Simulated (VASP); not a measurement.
**AcSb: single point with PBEsol**

AcSb:

```
Ac Sb
1.0
     4.07210    0.00000    0.00000
     0.00000    4.03178    0.00000
     0.00000    0.00000    4.03178
Ac Sb
1 1
Direct
  0.00000 0.00000 0.00000
  0.50000 0.50000 0.50000
```

| Quantity | Value |
| --- | --- |
| Program | VASP 6.6.1 |
| Task | single point |
| Functional | PBEsol |
| Potentials or basis | VASP PAW PBE potentials, release 64 (Ac, Sb) |
| Cutoff | 500 eV |
| k mesh | 8 × 8 × 8 |
| Occupations | gaussian, width 0.05 eV |
| Spin | no spin polarisation |
| Dipole correction | no |
| Further INCAR settings | ALGO = Normal; EDIFF = 1e-06; NBANDS = 15 |

| Property | Result |
| --- | --- |
| Pressure | -0.5 GPa |
| Band gap on the k mesh | zero (bands 8 and 9 overlap by 0.47 eV) |

Stress tensor (GPa, compression positive):
```
-0.65  0.00  0.00
 0.00 -0.40  0.00
 0.00  0.00 -0.40
```

Levels at points of the mesh, in eV from the Fermi level:
| k point | band 5 | band 6 | band 7 | band 8 | band 9 | band 10 | band 11 | band 12 |
| --- | --- | --- | --- | --- | --- | --- | --- | --- |
| (0.00, 0.00, 0.00) | -9.75 | -0.72 | -0.71 | 0.20 | 0.30 | 0.30 | 2.64 | 4.26 |
| (0.50, 0.00, 0.00) | -8.16 | -4.44 | -0.76 | -0.76 | 0.07 | 2.63 | 3.94 | 4.37 |
| (0.00, 0.50, 0.00) | -8.13 | -4.43 | -0.88 | -0.74 | 0.11 | 2.62 | 3.98 | 4.33 |
| (0.50, 0.50, 0.00) | -8.58 | -1.93 | -1.87 | -0.63 | 0.66 | 2.13 | 2.18 | 2.67 |
| (0.00, 0.50, 0.50) | -8.54 | -1.91 | -1.91 | -0.58 | 0.57 | 2.04 | 2.04 | 2.54 |
| (0.50, 0.50, 0.50) | -7.66 | -3.61 | -3.61 | -3.60 | 3.96 | 4.02 | 4.02 | 5.60 |

Wall time 29 s on 1 thread of Intel(R) Xeon(R) Platinum 8559C (Emerald Rapids), on a shared host, peak memory 0.24 GiB.

Caveat: the PAW data sets were made with another functional, which shifts forces and pressure a little; spin-orbit coupling is left out, which moves the levels of the heavy elements.
